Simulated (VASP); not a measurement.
Here is a VASP 6.6.1 calculation.

INCAR

```
SYSTEM = Cd3N2
PREC = Accurate
ENCUT = 600
EDIFF = 1E-6
ISMEAR = 0
SIGMA = 0.15
LREAL = .False.
LASPH = .True.
NELM = 120
ALGO = Normal
ISIF = 2
LWAVE = .False.
LCHARG = .False.
GGA = PE
NBANDS = 31
GGA_COMPAT = .False.
```

KPOINTS

```
Automatic mesh
0
Gamma
  4 4 4
  0 0 0
```

Contents of POSCAR:

```
Cd3N2
1.0
   -2.6539977206      2.6539977206      3.4015043667
    2.6539977206     -2.6539977206      3.4015043667
    2.6539977206      2.6539977206     -3.4015043667
Cd N
3 2
Direct
    0.1952970827      0.1952970827      0.0000000000
    0.8047029173      0.8047029173      0.0000000000
    0.2500000000      0.7500000000      0.5000000000
    0.7500000000      0.2500000000      0.5000000000
    0.5000000000      0.5000000000      0.0000000000
```

Potentials or basis: VASP PAW PBE potentials, release 64 (Cd, N).

Launch:

```console
$ cat potpaw_PBE.64/Cd/POTCAR potpaw_PBE.64/N/POTCAR > POTCAR
$ mpirun -np 1 vasp_std > vasp.out
```

(1) Estimate the band gap on the k mesh.

(2) Predict the pressure.

(3) Predict the largest force.

## Answers

(1) zero (bands 23 and 24 overlap by 0.84 eV).

(2) 0.7 GPa.

(3) 0.096 eV/Å.

Caveat: the k points lie up to 0.38 Å⁻¹ apart, too coarse for converged energies and pressures of a metal.

The PBE single point behind this (5 atoms in its input) took 65 s on one MPI rank of Intel Xeon 8481C. The host was shared with other jobs.
